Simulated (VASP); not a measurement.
# Be2CdSe (P-3m1) in VASP: single point with PBE

Aim: the single point of Be2CdSe with PBE.

Program: VASP 6.6.1. These are calculated values, not measurements. Logs are shortened: lines on timing, memory, paths and dates and some standing lists are left out, and cuts for length are marked.

## (1) The cell of the first run

It takes space group P-3m1 (No. 164, trigonal). The conventional cell has a = 3.393 Å, b = 3.393 Å, c = 6.710 Å, α = 90.00°, β = 90.00°, γ = 120.00°. Be (site symmetry 3m) has 3 Se at 2.40 Å and 3 Cd at 2.77 Å within 3.2 Å. Within 3.7 Å of Cd (site symmetry -3m) lie 6 Be at 2.77 Å and 2 Se at 3.36 Å and 6 Cd at 3.39 Å. Within 3.2 Å of Se (site symmetry -3m) lie 6 Be at 2.40 Å.

## (2) Single point, PBE

File INCAR:

```
PREC = Accurate
ENCUT = 600
EDIFF = 1E-6
ISMEAR = 0
SIGMA = 0.2
LREAL = False
LASPH = True
NELM = 120
ALGO = Normal
ISIF = 2
LWAVE = False
LCHARG = True
GGA = PE
LELF = True
LVHAR = True
NBANDS = 19
GGA_COMPAT = False
```

File KPOINTS:

```
Automatic mesh
0
Gamma
  6 6 4
```

File POSCAR:

```
Be2CdSe
1.0
    3.3930578369      0.0000000000      0.0000000000
   -1.6965289184      2.9384742832      0.0000000000
    0.0000000000      0.0000000000      6.7103830748
Be Cd Se
2 1 1
Direct
    0.3333333333      0.6666666667      0.2924245893
    0.6666666667      0.3333333333      0.7075754107
    0.0000000000      0.0000000000      0.0000000000
    0.0000000000      0.0000000000      0.5000000000
```

Potentials or basis: VASP PAW PBE potentials, release 64 (Be, Cd, Se).

The run is started by

```console
cat potpaw_PBE.64/Be/POTCAR potpaw_PBE.64/Cd/POTCAR potpaw_PBE.64/Se/POTCAR > POTCAR
mpirun -np 1 vasp_std > vasp.out
```

OUTCAR:

```text
PREC = Accurate
   ENCUT = 600
   EDIFF = 1E-6
   ISMEAR = 0
   LREAL = False
   LASPH = True
   NELM = 120
   ISIF = 2
   GGA = PE

 ion  position               nearest neighbor table
   1  0.333  0.667  0.292-   4 2.40   4 2.40   4 2.40   3 2.77   3 2.77   3 2.77
   2  0.667  0.333  0.708-   4 2.40   4 2.40   4 2.40   3 2.77   3 2.77   3 2.77
   3  0.000  0.000  0.000-   1 2.77   2 2.77   1 2.77   2 2.77   2 2.77   1 2.77
   4  0.000  0.000  0.500-   1 2.40   2 2.40   1 2.40   2 2.40   2 2.40   1 2.40

  LATTYP: Found a hexagonal cell.
 ALAT       =     3.3930578369
 C/A-ratio  =     1.9776801332

  Lattice vectors:

 A1 = (   3.3930578369,   0.0000000000,   0.0000000000)
 A2 = (  -1.6965289184,   2.9384742832,   0.0000000000)
 A3 = (   0.0000000000,   0.0000000000,   6.7103830748)

Analysis of symmetry for initial positions (statically):
=====================================================================
 Subroutine PRICEL returns:
 Original cell was already a primitive cell.

 Routine SETGRP: Setting up the symmetry group for a
 hexagonal supercell.

 Subroutine GETGRP returns: Found 12 space group operations
 (whereof 12 operations were pure point group operations)
 out of a pool of 24 trial point group operations.

The static configuration has the point symmetry D_3d.

Analysis of symmetry for dynamics (positions and initial velocities):
=====================================================================
 Subroutine PRICEL returns:
 Original cell was already a primitive cell.

 Routine SETGRP: Setting up the symmetry group for a
 hexagonal supercell.

 Subroutine GETGRP returns: Found 12 space group operations
 (whereof 12 operations were pure point group operations)
 out of a pool of 24 trial point group operations.

The dynamic configuration has the point symmetry D_3d.

 Subroutine INISYM returns: Found 12 space group operations
 (whereof 12 operations are pure point group operations),
 and found     1 'primitive' translations

----------------------------------------------------------------------------------------

                                     Primitive cell

  volume of cell :      66.9053

  direct lattice vectors                    reciprocal lattice vectors
     3.393057837  0.000000000  0.000000000     0.294719409  0.170156330  0.000000000
    -1.696528918  2.938474283  0.000000000     0.000000000  0.340312660  0.000000000
     0.000000000  0.000000000  6.710383075     0.000000000  0.000000000  0.149022789

  length of vectors
     3.393057837  3.393057837  6.710383075     0.340312660  0.340312660  0.149022789
[... 86 lines left out ...]
   EDIFFG = 0.1E-04   stopping-criterion for IOM
   NSW    =      0    number of steps for IOM
   IBRION =     -1    ionic relax: 0-MD 1-quasi-New 2-CG
   NFREE  =      0    steps in history (QN), initial steepest desc. (CG)
   ISIF   =      2    stress and relaxation
   ISYM   =      2    0-nonsym 1-usesym 2-fastsym
   POTIM  = 0.5000    time-step for ionic-motion
   TEBEG  =    0.0;   TEEND  =   0.0 temperature during run
   PSTRESS=    0.0 pullay stress
   NELECT =      22.0000    total number of electrons
   NUPDOWN=      -1.0000    fix difference up-down
   EMIN   =  10.00;   EMAX   =-10.00  energy-range for DOS
   EFERMI =   0.00;   METHOD = LEGACY
   ISMEAR =     0;   SIGMA  =   0.20  broadening in eV -4-tet -1-fermi 0-gaus
   EFERMI_NEDOS =   21; number of points for ismear=-14 and -15
   IALGO  =     38    algorithm
   IMIX   =      4    mixing-type and parameters
     AMIX     =   0.40;   BMIX     =  1.00
     AMIX_MAG =   1.60;   BMIX_MAG =  1.00
  volume/ion in A,a.u.               =      16.73       112.87
  Fermi-wavevector in a.u.,A,eV,Ry     =   1.129958  2.135311 17.371982  1.276805
  Thomas-Fermi vector in A             =   2.266653
   LORBIT       =      0    0 simple, 1 ext, 2 COOP (PROOUT), +10 PAW based schemes
   GGA     = PE    functional components
   LHFCALC =     F    Hartree Fock is set to
   AEXX    =    0.0000 exact exchange contribution
   IVDW    =     0    specifies the selected vdW correction
   LEPSILON=     F    determine dielectric tensor
   LRPA    =     F    only Hartree local field effects (RPA)
 non-spin polarized calculation
 Gauss-broadening in eV      SIGMA  =   0.20
  energy-cutoff  :      600.00
  volume of cell :       66.91
 maximum number of plane-waves:      2248
 NGX is ok and might be reduce to    28
   NGX = 13   NGY = 13   NGZ = 27

 number of electron      22.0000005 magnetization

 Free energy of the ion-electron system (eV)
  ---------------------------------------------------
  ext. energy  EPLUGINS =         0.00000000
  ---------------------------------------------------
  free energy    TOTEN  =       -10.40235425 eV

  energy without entropy =      -10.36909094  energy(sigma->0) =      -10.38572260

 E-fermi :   4.2420     XC(G=0): -10.0957

 val. band max:        4.1482510269   @ k =   0.0000   0.0000   0.0000
 cond. band min:       4.3556381153   @ k =   0.3333  -0.0000   0.5000
 fundamental gap:      0.2073870884
 Fermi energy:         4.2419844327

 k-point     1 :       0.0000    0.0000    0.0000
  band No.  band energies     occupation
      1     -11.3153      2.00000
      2      -4.4528      2.00000
      3      -4.2554      2.00000
      4      -4.2554      2.00000
      5      -4.0666      2.00000
      6      -4.0666      2.00000
[... 505 lines left out ...]
      6      -4.1305      2.00000
[... 11 lines left out ...]
     18      12.8696      0.00000
     19      12.8696      0.00000

------------------------ aborting loop because EDIFF is reached ----------------------------------------

  FORCE on cell =-STRESS in cart. coord.  units (eV):
  Direction    XX          YY          ZZ          XY          YZ          ZX
  --------------------------------------------------------------------------------------
  -------------------------------------------------------------------------------------
  Total        0.0439209      0.0439209      0.0855437      0.0000000      0.0000000      0.0000000
  in kB        1.0517702      1.0517702      2.0485104      0.0000000      0.0000000      0.0000000
  external PRESSURE =       1.3840170 kB  Pullay stress =       0.0000000 kB

 VOLUME and BASIS-vectors are now :
 -----------------------------------------------------------------------------
  energy-cutoff  :      600.00
  volume of cell :       66.91
      direct lattice vectors                 reciprocal lattice vectors
     3.393057837  0.000000000  0.000000000     0.294719409  0.170156330  0.000000000
    -1.696528918  2.938474283  0.000000000     0.000000000  0.340312660  0.000000000
     0.000000000  0.000000000  6.710383075     0.000000000  0.000000000  0.149022789

 POSITION                                       TOTAL-FORCE (eV/Angst)
 -----------------------------------------------------------------------------------
     -0.00000      1.95898      1.96228        -0.000000      0.000000      0.006608
      1.69653      0.97949      4.74810         0.000000     -0.000000     -0.006608
      0.00000      0.00000      0.00000        -0.000000      0.000000      0.000000
      0.00000      0.00000      3.35519        -0.000000      0.000000      0.000000
 -----------------------------------------------------------------------------------
    total drift:                               -0.000000     -0.000000     -0.000000

  FREE ENERGIE OF THE ION-ELECTRON SYSTEM (eV)
  ---------------------------------------------------
  free  energy   TOTEN  =       -10.4023542494 eV

  energy  without entropy=      -10.3690909415  energy(sigma->0) =      -10.38572260
```

It took 33 s on 1 thread of Intel Xeon 8481C, shared host; peak memory 0.21 GiB.

What came out:

* Free energy: -10.4024 eV
* Pressure: 0.1 GPa
* Largest force: 0.007 eV/Å
* Band gap on the k mesh: zero (bands 11 and 12 overlap by 1.52 eV)

Forces in eV/Å, atoms in the order of the input:
```
Be   0.000  0.000  0.007
Be   0.000  0.000 -0.007
Cd   0.000  0.000  0.000
Se   0.000  0.000  0.000
```

Levels at points of the mesh, in eV from the Fermi level:
| k point | band 7 | band 8 | band 9 | band 10 | band 11 | band 12 | band 13 | band 14 | band 15 | band 16 |
| --- | --- | --- | --- | --- | --- | --- | --- | --- | --- | --- |
| (0.00, 0.00, 0.00) | -7.20 | -6.78 | -1.25 | -1.25 | -0.09 | 2.98 | 3.89 | 3.89 | 5.16 | 6.40 |
| (0.50, 0.00, 0.00) | -7.64 | -5.17 | -3.12 | -2.18 | -2.16 | -0.70 | 1.89 | 3.58 | 3.60 | 5.25 |
| (0.00, 0.00, 0.50) | -8.20 | -3.91 | -3.06 | -1.22 | -1.22 | 3.40 | 3.76 | 3.76 | 6.57 | 6.57 |
| (0.50, 0.00, 0.50) | -7.47 | -5.19 | -3.05 | -3.00 | -0.32 | 0.20 | 1.10 | 2.41 | 2.72 | 3.68 |

The gap in the log of VASP goes by the Fermi energy; the results here count the filled bands.